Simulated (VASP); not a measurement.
A run of VASP 6.6.1 is set up as follows.

INCAR

```
PREC = Accurate
ENCUT = 520
EDIFF = 1E-6
ISMEAR = -1
SIGMA = 0.15
LREAL = F
LASPH = T
NELM = 60
ALGO = Fast
ISIF = 2
LWAVE = F
LCHARG = T
GGA = CA
LELF = T
LVHAR = T
NBANDS = 28
```

File KPOINTS:

```
Automatic mesh
0
Gamma
  12 12 12
```

Contents of POSCAR:

```
TiCo3
1.0
    3.4707694716      0.0000000000      0.0000000000
    0.0000000000      3.4707694716      0.0000000000
    0.0000000000      0.0000000000      3.4707694716
Ti Co
1 3
Direct
    0.0000000000      0.0000000000      0.0000000000
    0.0000000000      0.5000000000      0.5000000000
    0.5000000000      0.0000000000      0.5000000000
    0.5000000000      0.5000000000      0.0000000000
```

Potentials or basis: VASP PAW LDA potentials, release 64 (Ti_sv, Co).

The run is started by

```bash
$ cat potpaw_LDA.64/Ti_sv/POTCAR potpaw_LDA.64/Co/POTCAR > POTCAR
$ mpirun -np 1 vasp_std > vasp.out
```

(1) Estimate the pressure.

(2) What does it give for the band gap on the k mesh?

## Answers

(1) 4.9 GPa.

(2) zero (an odd number of electrons rules out a gap without spin polarisation).

Caveat: the cell stands under pressure; the run has no spin polarisation.

The LDA single point behind this (4 atoms in its input) took 93 s (wall time) on one MPI rank of Intel Xeon Platinum 8488C (Sapphire Rapids). The host was shared with other jobs.
